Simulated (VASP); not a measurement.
Here is a VASP 6.6.1 calculation.

Contents of INCAR:

```
SYSTEM = Ni
PREC = Accurate
ENCUT = 520
EDIFF = 1E-6
ISMEAR = -1
SIGMA = 0.05
LREAL = .False.
LASPH = .True.
NELM = 100
ALGO = Normal
ISIF = 2
LWAVE = .False.
LCHARG = .False.
GGA = PE
NBANDS = 11
```

The input KPOINTS:

```
Automatic mesh
0
Gamma
  16 16 16
  0 0 0
```

File POSCAR:

```
Ni
1.0
    2.3292659376      0.0000000000      0.0000000000
    0.0000000000      2.3292659376      0.0000000000
    0.0000000000      0.0000000000      2.3292659376
Ni
1
Direct
    0.0000000000      0.0000000000      0.0000000000
```

Potentials or basis: VASP PAW PBE potentials, release 64 (Ni).

Launch:

```sh
$ cat potpaw_PBE.64/Ni/POTCAR > POTCAR
$ mpirun -np 1 vasp_std > vasp.out
```

(1) Estimate the pressure.

(2) Predict the band gap on the k mesh.

Answers

(1) -1.0 GPa.

(2) zero (bands 5 and 6 overlap by 1.22 eV).

Caveat: the run has no spin polarisation.

Timing: the PBE single point behind this took 24 s on one MPI rank of Intel Xeon 8259CL. The host was shared with other jobs.
